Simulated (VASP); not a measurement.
# LiCl (Fm-3m) in VASP: further runs

The runs below take LiCl through elastic constants, with LDA.

Program: VASP 6.6.1. These are calculated values, not measurements. Logs are shortened: lines on timing, memory, paths and dates and some standing lists are left out, and cuts for length are marked.

**1. The cell of the first run**

It takes space group Fm-3m (No. 225, cubic). The conventional cell has a = 4.804 Å, b = 4.804 Å, c = 4.804 Å, α = 90.00°, β = 90.00°, γ = 90.00°. Li (site symmetry m-3m) has 6 Cl at 2.40 Å within 3.2 Å. Cl (site symmetry m-3m) has 6 Li at 2.40 Å within 3.2 Å.

**2. Elastic constants, LDA**

The input, INCAR:

```
SYSTEM = LiCl
  PREC = Accurate
  ENCUT = 600
  EDIFF = 1E-8
  ISMEAR = 0
  SIGMA = 0.01
  LREAL = .False.
  LASPH = .True.
  NELM = 100
  ALGO = Normal
  ISIF = 3
  LWAVE = .False.
  LCHARG = .False.
  GGA = CA
  IBRION = 6
  NFREE = 2
  POTIM = 0.015
  NSW = 1
```

The input, KPOINTS:

```
Automatic mesh
0
Gamma
  8 8 8
  0 0 0
```

The input, POSCAR:

```
LiCl
1.0
    0.0000000000      2.4019918452      2.4019918452
    2.4019918452      0.0000000000      2.4019918452
    2.4019918452      2.4019918452      0.0000000000
Li Cl
1 1
Direct
    0.0000000000      0.0000000000      0.0000000000
    0.5000000000      0.5000000000      0.5000000000
```

Potentials or basis: VASP PAW LDA potentials, release 64 (Li_sv, Cl).

Command:

```console
$ cat potpaw_LDA.64/Li_sv/POTCAR potpaw_LDA.64/Cl/POTCAR > POTCAR
$ mpirun -np 1 vasp_std > vasp.out
```

OUTCAR:

```text
SYSTEM = LiCl
   PREC = Accurate
   ENCUT = 600
   EDIFF = 1E-8
   ISMEAR = 0
   LREAL = .False.
   LASPH = .True.
   NELM = 100
   ISIF = 3
   GGA = CA
   IBRION = 6
   NFREE = 2
   POTIM = 0.015
   NSW = 1

 ion  position               nearest neighbor table
   1  0.000  0.000  0.000-   2 2.40   2 2.40   2 2.40   2 2.40   2 2.40   2 2.40
   2  0.500  0.500  0.500-   1 2.40   1 2.40   1 2.40   1 2.40   1 2.40   1 2.40

  LATTYP: Found a face centered cubic cell.
 ALAT       =     4.8039836904

  Lattice vectors:

 A1 = (   0.0000000000,   2.4019918452,   2.4019918452)
 A2 = (   2.4019918452,   0.0000000000,   2.4019918452)
 A3 = (   2.4019918452,   2.4019918452,   0.0000000000)

Analysis of symmetry for initial positions (statically):
=====================================================================
 Subroutine PRICEL returns:
 Original cell was already a primitive cell.

 Routine SETGRP: Setting up the symmetry group for a
 face centered cubic supercell.

 Subroutine GETGRP returns: Found 48 space group operations
 (whereof 48 operations were pure point group operations)
 out of a pool of 48 trial point group operations.

The static configuration has the point symmetry O_h .

Analysis of symmetry for dynamics (positions and initial velocities):
=====================================================================
 Subroutine PRICEL returns:
 Original cell was already a primitive cell.

 Routine SETGRP: Setting up the symmetry group for a
 face centered cubic supercell.

 Subroutine GETGRP returns: Found 48 space group operations
 (whereof 48 operations were pure point group operations)
 out of a pool of 48 trial point group operations.

The dynamic configuration has the point symmetry O_h .

 Subroutine INISYM returns: Found 48 space group operations
 (whereof 48 operations are pure point group operations),
 and found     1 'primitive' translations

----------------------------------------------------------------------------------------

                                     Primitive cell

  volume of cell :      27.7169

  direct lattice vectors                    reciprocal lattice vectors
     0.000000000  2.401991845  2.401991845    -0.208160573  0.208160573  0.208160573
     2.401991845  0.000000000  2.401991845     0.208160573 -0.208160573  0.208160573
     2.401991845  2.401991845  0.000000000     0.208160573  0.208160573 -0.208160573

  length of vectors
     3.396929444  3.396929444  3.396929444     0.360544689  0.360544689  0.360544689

  position of ions in fractional coordinates (direct lattice)
     0.000000000  0.000000000  0.000000000
     0.500000000  0.500000000  0.500000000

  ion indices of the primitive-cell ions
   primitive index   ion index
                 1           1
                 2           2

----------------------------------------------------------------------------------------

 KPOINTS: Automatic mesh

Automatic generation of k-mesh.
 Grid dimensions read from file:
 generate k-points for:    8    8    8

 Generating k-lattice:

  Cartesian coordinates                     Fractional coordinates (reciprocal lattice)
    -0.026020072  0.026020072  0.026020072     0.125000000  0.000000000  0.000000000
     0.026020072 -0.026020072  0.026020072     0.000000000  0.125000000  0.000000000
     0.026020072  0.026020072 -0.026020072     0.000000000  0.000000000  0.125000000

  Length of vectors
[... 102 lines left out ...]
  free energy    TOTEN  =        -8.05440593 eV

  energy without entropy =       -8.05440593  energy(sigma->0) =       -8.05440593

------------------------ aborting loop because EDIFF is reached ----------------------------------------

  FORCE on cell =-STRESS in cart. coord.  units (eV):
  Direction    XX          YY          ZZ          XY          YZ          ZX
  --------------------------------------------------------------------------------------
  -------------------------------------------------------------------------------------
  Total        0.8496790      0.8496790      0.8496790      0.0000000      0.0000000     -0.0000000
  in kB       49.1157614     49.1157614     49.1157614      0.0000000      0.0000000     -0.0000000
  external PRESSURE =      49.1157614 kB  Pullay stress =       0.0000000 kB
[... 89 lines left out ...]
  FREE ENERGIE OF THE ION-ELECTRON SYSTEM (eV)
  ---------------------------------------------------
  free  energy   TOTEN  =        -8.0391777744 eV

  energy  without entropy=       -8.0391777744  energy(sigma->0) =       -8.03917777

 E-fermi :   2.0924     XC(G=0):  -9.9566

 val. band max:        2.0386202296   @ k =   0.0000   0.0000   0.0000
 cond. band min:       8.5968444298   @ k =   0.5000   0.0000   0.0000
 fundamental gap:      6.5582242003
 Fermi energy:         2.0924306483

 k-point     1 :       0.0000    0.0000    0.0000
  band No.  band energies     occupation
      1     -40.2695      2.00000
      2     -12.0662      2.00000
      3       1.9898      2.00000
      4       1.9898      2.00000
      5       2.0386      2.00000
      6       9.2198      0.00000
      7      13.7644      0.00000
      8      13.9108      0.00000
      9      13.9108      0.00000
[... 265 lines left out ...]
 k-point    24 :      -0.3750    0.2500    0.1250
  band No.  band energies     occupation
      1     -40.2599      2.00000
      2     -11.0084      2.00000
      3      -1.3995      2.00000
      4       0.1760      2.00000
      5       1.1992      2.00000
      6      10.3020      0.00000
      7      11.3146      0.00000
      8      12.6575      0.00000
      9      14.7361      0.00000

 [... further k-points ...]

[... ionic steps 4 to 14 ...]

--------------------------------------- Ionic step       15  -------------------------------------------

 number of electron      10.0000004 magnetization

------------------------ aborting loop because EDIFF is reached ----------------------------------------
[... 67 lines left out ...]
--------------------------------------- Ionic step       17  -------------------------------------------

 number of electron      10.0000006 magnetization

 Free energy of the ion-electron system (eV)
  ---------------------------------------------------
  ext. energy  EPLUGINS =         0.00000000
  ---------------------------------------------------
  free energy    TOTEN  =        -8.05419259 eV

  energy without entropy =       -8.05419259  energy(sigma->0) =       -8.05419259

 E-fermi :   2.2142     XC(G=0): -10.0236

 val. band max:        2.1500582711   @ k =   0.0000   0.0000   0.0000
 cond. band min:       8.7558619470   @ k =   0.5000   0.0000   0.0000
 fundamental gap:      6.6058036759
 Fermi energy:         2.2142141356

 k-point     1 :       0.0000    0.0000    0.0000
  band No.  band energies     occupation
      1     -40.1200      2.00000
      2     -11.9939      2.00000
      3       2.1497      2.00000
      4       2.1501      2.00000
      5       2.1501      2.00000
      6       9.4787      0.00000
      7      14.0066      0.00000
      8      14.0066      0.00000
      9      14.0081      0.00000
[... 305 lines left out ...]
  FREE ENERGIE OF THE ION-ELECTRON SYSTEM (eV)
  ---------------------------------------------------
  free  energy   TOTEN  =        -8.0541925869 eV

  energy  without entropy=       -8.0541925869  energy(sigma->0) =       -8.05419259

 INTERNAL STRAIN TENSORS FROM STRAINED CELLS
 ============================================

 INTERNAL STRAIN TENSOR FOR ION    1 for displacements in x,y,z  (eV/Angst):
          X           Y           Z          XY          YZ          ZX
  --------------------------------------------------------------------------------
  x     0.00000    -0.00000    -0.00000     0.00000     0.00000     0.00000
  y    -0.00000    -0.00000     0.00000    -0.00000     0.00000     0.00000
  z     0.00000     0.00000    -0.00000     0.00000    -0.00000     0.00000

 INTERNAL STRAIN TENSORS FROM DISPLACED ATOMS
 ============================================

 INTERNAL STRAIN TENSOR FOR ION    1 for displacements in x,y,z  (eV/Angst):
          X           Y           Z          XY          YZ          ZX
  --------------------------------------------------------------------------------
  x     0.00000     0.00000     0.00000     0.00000     0.00000     0.00000
  y     0.00000     0.00000     0.00000     0.00000     0.00000     0.00000
  z     0.00000     0.00000     0.00000     0.00000     0.00000     0.00000

 INTERNAL STRAIN TENSOR FOR ION    2 for displacements in x,y,z  (eV/Angst):
          X           Y           Z          XY          YZ          ZX
  --------------------------------------------------------------------------------
  x     0.00000     0.00000     0.00000     0.00000     0.00000     0.00000
  y     0.00000     0.00000     0.00000     0.00000     0.00000     0.00000
  z     0.00000     0.00000     0.00000     0.00000     0.00000     0.00000

 Eigenvectors and eigenvalues of the dynamical matrix
 ----------------------------------------------------

   1 f  =    8.895414 THz    55.891537 2PiTHz  296.719085 cm-1    36.788461 meV
             X         Y         Z           dx          dy          dz
      0.000000  0.000000  0.000000     0.000000    0.914004    0.000000
      2.401992  2.401992  2.401992     0.000000   -0.405706    0.000000
[... 21 lines left out ...]
   6 f/i=    0.005848 THz     0.036746 2PiTHz    0.195078 cm-1     0.024187 meV
             X         Y         Z           dx          dy          dz
      0.000000  0.000000  0.000000     0.000000   -0.405706    0.000000
      2.401992  2.401992  2.401992     0.000000   -0.914004    0.000000

--------------------------------------------------------------------------------------------------------

 ELASTIC MODULI CONTR FROM IONIC RELAXATION (kBar)
 Direction    XX          YY          ZZ          XY          YZ          ZX
 --------------------------------------------------------------------------------
 XX           0.0000      0.0000      0.0000      0.0000      0.0000      0.0000
 YY           0.0000      0.0000      0.0000      0.0000      0.0000      0.0000
 ZZ           0.0000      0.0000      0.0000      0.0000      0.0000      0.0000
 XY           0.0000      0.0000      0.0000      0.0000      0.0000      0.0000
 YZ           0.0000      0.0000      0.0000      0.0000      0.0000      0.0000
 ZX           0.0000      0.0000      0.0000      0.0000      0.0000      0.0000
 --------------------------------------------------------------------------------

 TOTAL ELASTIC MODULI (kBar)
 Direction    XX          YY          ZZ          XY          YZ          ZX
 --------------------------------------------------------------------------------
 XX        1160.7273    265.0948    265.0948     -0.0000      0.0000      0.0000
 YY         265.0948   1160.7273    265.0948     -0.0000     -0.0000      0.0000
 ZZ         265.0948    265.0948   1160.7273      0.0000      0.0000      0.0000
 XY          -0.0000     -0.0000      0.0000    339.6242      0.0000      0.0000
 YZ           0.0000     -0.0000      0.0000      0.0000    339.6242      0.0000
 ZX           0.0000      0.0000      0.0000      0.0000      0.0000    339.6242
 --------------------------------------------------------------------------------
```

It took 2 min on 1 thread of Intel Xeon 6975P-C (Granite Rapids), shared host; peak memory 0.21 GiB.

Results:

```yaml
Elastic_constants_C11_C12_C44: 121, 31, 34 GPa
Voigt_bulk_modulus: 61 GPa
Highest_phonon_frequency_at_Γ_LO-TO_splitting_left_out: 297 cm⁻¹
```

Phonon frequencies in cm⁻¹ (negative: imaginary):
```
              q point        frequencies
(0.000, 0.000, 0.000)  0 0 0 297 297 297
```

Elastic tensor in Voigt notation (GPa, in the Cartesian axes of the cell as first typed):
```
121  31  31   0   0   0
 31 121  31   0   0   0
 31  31 121   0   0   0
  0   0   0  34   0   0
  0   0   0   0  34   0
  0   0   0   0   0  34
```

Clamped-ion elastic tensor (GPa):
```
121  31  31   0   0   0
 31 121  31   0   0   0
 31  31 121   0   0   0
  0   0   0  34   0   0
  0   0   0   0  34   0
  0   0   0   0   0  34
```

Pressure term: the cell is under a pressure of 4.9 GPa, the mean of the first three numbers on the first "in kB" line of OUTCAR. By the convention of its IBRION = 6 tables, VASP leaves the pressure out of the nine constants of the upper-left block (C11, C12, …, C33). The slopes of stress against strain, which give the moduli and decide stability, include it. So 4.9 GPa was added to those nine, and the others, such as C44, are unchanged. That makes C11 121 GPa in place of 116, and the Voigt bulk modulus 61 GPa in place of 56. The table in the OUTCAR excerpt is as VASP printed it.

Caveat: the cell is under stress, which shifts elastic constants; the cutoff is under 1.25 times the usual one of these potentials, so pressure, stress and relaxed cells hold a basis-set (Pulay) error.

**3. Elastic constants, LDA**

This run uses another cell than the first one, of 15.29 Å³/atom.

The input, INCAR:

```
ALGO = Normal
EDIFF = 1E-8
ENCUT = 600
GGA = CA
IBRION = 6
ISIF = 3
ISMEAR = 0
LASPH = T
LCHARG = F
LREAL = F
LWAVE = F
NBANDS = 12
NELM = 100
NFREE = 2
NSW = 1
POTIM = 0.015
PREC = Accurate
SIGMA = 0.01
```

The input, KPOINTS:

```
k-points
0
Gamma
  8 8 8
```

The input, POSCAR:

```
LiCl
1.0
    0.0000000000      2.4820641638      2.4820641638
    2.4820641638      0.0000000000      2.4820641638
    2.4820641638      2.4820641638      0.0000000000
Li Cl
1 1
Direct
    0.0000000000      0.0000000000      0.0000000000
    0.5000000000      0.5000000000      0.5000000000
```

Potentials or basis: VASP PAW LDA potentials, release 64 (Li_sv, Cl).

Command:

```console
$ cat potpaw_LDA.64/Li_sv/POTCAR potpaw_LDA.64/Cl/POTCAR > POTCAR
$ mpirun -np 1 vasp_std > vasp.out
```

It took 2.8 min on 1 thread of Intel Xeon 6975P-C (Granite Rapids), shared host; peak memory 0.23 GiB.

Results (log left out):

```yaml
Elastic_constants_C11_C12_C44: 76, 23, 28 GPa
Voigt_bulk_modulus: 41 GPa
Highest_phonon_frequency_at_Γ_LO-TO_splitting_left_out: 228 cm⁻¹
```

Phonon frequencies in cm⁻¹ (negative: imaginary):
```tsv
q point	frequencies
(0.000, 0.000, 0.000)	0 0 0 228 228 228
```

Elastic tensor in Voigt notation (GPa, in the Cartesian axes of the cell as first typed):
```
76 23 23  0  0  0
23 76 23  0  0  0
23 23 76  0  0  0
 0  0  0 28  0  0
 0  0  0  0 28  0
 0  0  0  0  0 28
```

Clamped-ion elastic tensor (GPa):
```
76 23 23  0  0  0
23 76 23  0  0  0
23 23 76  0  0  0
 0  0  0 28  0  0
 0  0  0  0 28  0
 0  0  0  0  0 28
```

Caveat: the cutoff is under 1.25 times the usual one of these potentials, so pressure, stress and relaxed cells hold a basis-set (Pulay) error.

**4. Elastic constants, LDA**

This run uses another cell than the first one, of 15.29 Å³/atom.

The input, INCAR:

```
SYSTEM = LiCl
  ALGO = Normal
  EDIFF = 1E-8
  ENCUT = 600
  IBRION = 6
  ISIF = 3
  ISMEAR = 0
  LASPH = .True.
  LCHARG = .False.
  LREAL = .False.
  LWAVE = .False.
  NELM = 80
  NFREE = 2
  NSW = 1
  POTIM = 0.015
  PREC = Accurate
  SIGMA = 0.01
```

The input, KPOINTS:

```
k-points
0
Gamma
  8 8 8
  0 0 0
```

POSCAR is that of step 3.

Potentials or basis: VASP PAW LDA potentials, release 64 (Li_sv, Cl).

Command:

```console
$ cat potpaw_LDA.64/Li_sv/POTCAR potpaw_LDA.64/Cl/POTCAR > POTCAR
$ mpirun -np 1 vasp_std > vasp.out
```

OUTCAR:

```text
SYSTEM = LiCl
   EDIFF = 1E-8
   ENCUT = 600
   IBRION = 6
   ISIF = 3
   ISMEAR = 0
   LASPH = .True.
   LREAL = .False.
   NELM = 80
   NFREE = 2
   NSW = 1
   POTIM = 0.015
   PREC = Accurate

 ion  position               nearest neighbor table
   1  0.000  0.000  0.000-   2 2.48   2 2.48   2 2.48   2 2.48   2 2.48   2 2.48
   2  0.500  0.500  0.500-   1 2.48   1 2.48   1 2.48   1 2.48   1 2.48   1 2.48

  LATTYP: Found a face centered cubic cell.
 ALAT       =     4.9641283276

  Lattice vectors:

 A1 = (   0.0000000000,   2.4820641638,   2.4820641638)
 A2 = (   2.4820641638,   0.0000000000,   2.4820641638)
 A3 = (   2.4820641638,   2.4820641638,   0.0000000000)

[... 712 lines left out ...]
          X           Y           Z          XY          YZ          ZX
  --------------------------------------------------------------------------------
  x     0.00000     0.00000     0.00000     0.00000     0.00000     0.00000
  y     0.00000     0.00000     0.00000     0.00000     0.00000     0.00000
  z     0.00000     0.00000     0.00000     0.00000     0.00000     0.00000

 INTERNAL STRAIN TENSOR FOR ION    2 for displacements in x,y,z  (eV/Angst):
          X           Y           Z          XY          YZ          ZX
  --------------------------------------------------------------------------------
  x     0.00000     0.00000     0.00000     0.00000     0.00000     0.00000
  y     0.00000     0.00000     0.00000     0.00000     0.00000     0.00000
  z     0.00000     0.00000     0.00000     0.00000     0.00000     0.00000

 Eigenvectors and eigenvalues of the dynamical matrix
 ----------------------------------------------------

   1 f  =    6.818272 THz    42.840469 2PiTHz  227.433087 cm-1    28.198096 meV
             X         Y         Z           dx          dy          dz
      0.000000  0.000000  0.000000     0.000000    0.909185    0.087252
      2.482064  2.482064  2.482064     0.000000   -0.405285   -0.038894
[... 21 lines left out ...]
   6 f/i=    0.006277 THz     0.039442 2PiTHz    0.209391 cm-1     0.025961 meV
             X         Y         Z           dx          dy          dz
      0.000000  0.000000  0.000000     0.000000   -0.405756    0.033631
      2.482064  2.482064  2.482064     0.000000   -0.910241    0.075445

--------------------------------------------------------------------------------------------------------

 ELASTIC MODULI CONTR FROM IONIC RELAXATION (kBar)
 Direction    XX          YY          ZZ          XY          YZ          ZX
 --------------------------------------------------------------------------------
 XX           0.0000      0.0000      0.0000      0.0000      0.0000      0.0000
 YY           0.0000      0.0000      0.0000      0.0000      0.0000      0.0000
 ZZ           0.0000      0.0000      0.0000      0.0000      0.0000      0.0000
 XY           0.0000      0.0000      0.0000      0.0000      0.0000      0.0000
 YZ           0.0000      0.0000      0.0000      0.0000      0.0000      0.0000
 ZX           0.0000      0.0000      0.0000      0.0000      0.0000      0.0000
 --------------------------------------------------------------------------------

 TOTAL ELASTIC MODULI (kBar)
 Direction    XX          YY          ZZ          XY          YZ          ZX
 --------------------------------------------------------------------------------
 XX         764.4909    228.2622    228.2622     -0.0000     -0.0000      0.0000
 YY         228.2622    764.4909    228.2622      0.0000      0.0000      0.0000
 ZZ         228.2622    228.2622    764.4909      0.0000      0.0000      0.0000
 XY          -0.0000      0.0000      0.0000    282.0248      0.0000      0.0000
 YZ          -0.0000      0.0000      0.0000      0.0000    282.0248      0.0000
 ZX           0.0000      0.0000      0.0000      0.0000      0.0000    282.0248
 --------------------------------------------------------------------------------
```

OSZICAR:

```text
N       E                     dE             d eps       ncg     rms          rms(c)
DAV:   1     0.475425963460E+02    0.47543E+02   -0.48116E+03   522   0.114E+03
DAV:   2    -0.599761119251E+01   -0.53540E+02   -0.52053E+02   670   0.178E+02
DAV:   3    -0.813202737106E+01   -0.21344E+01   -0.21315E+01   686   0.424E+01
DAV:   4    -0.816559991454E+01   -0.33573E-01   -0.33541E-01   802   0.534E+00
[... 181 lines left out ...]
DAV:   5    -0.809579333389E+01   -0.59011E-06   -0.28673E-05  1180   0.447E-02    0.101E-02
DAV:   6    -0.809579223850E+01    0.10954E-05   -0.32537E-06  1325   0.148E-02    0.300E-03
DAV:   7    -0.809579216808E+01    0.70415E-07   -0.14280E-06  1220   0.822E-03    0.220E-03
DAV:   8    -0.809579214291E+01    0.25171E-07   -0.25274E-07  1138   0.374E-03    0.359E-04
DAV:   9    -0.809579214415E+01   -0.12376E-08   -0.14172E-08   906   0.955E-04
  17 F= -.80957921E+01 E0= -.80957921E+01  d E =-.225124E-34
```

Run time: 2 min. Hardware: 1 thread of Intel Xeon 6975P-C (Granite Rapids), shared host; peak memory 0.21 GiB.

Results:

| Quantity | Value |
| --- | --- |
| Elastic constants C11, C12, C44 | 76, 23, 28 GPa |
| Voigt bulk modulus | 41 GPa |
| Highest phonon frequency at Γ, LO-TO splitting left out | 227 cm⁻¹ |

Phonon frequencies in cm⁻¹ (negative: imaginary):
```tsv
q point	frequencies
(0.000, 0.000, 0.000)	0 0 0 227 227 227
```

Elastic tensor in Voigt notation (GPa, in the Cartesian axes of the cell as first typed):
```
76 23 23  0  0  0
23 76 23  0  0  0
23 23 76  0  0  0
 0  0  0 28  0  0
 0  0  0  0 28  0
 0  0  0  0  0 28
```

Clamped-ion elastic tensor (GPa):
```
76 23 23  0  0  0
23 76 23  0  0  0
23 23 76  0  0  0
 0  0  0 28  0  0
 0  0  0  0 28  0
 0  0  0  0  0 28
```

Caveat: the cutoff is under 1.25 times the usual one of these potentials, so pressure, stress and relaxed cells hold a basis-set (Pulay) error.
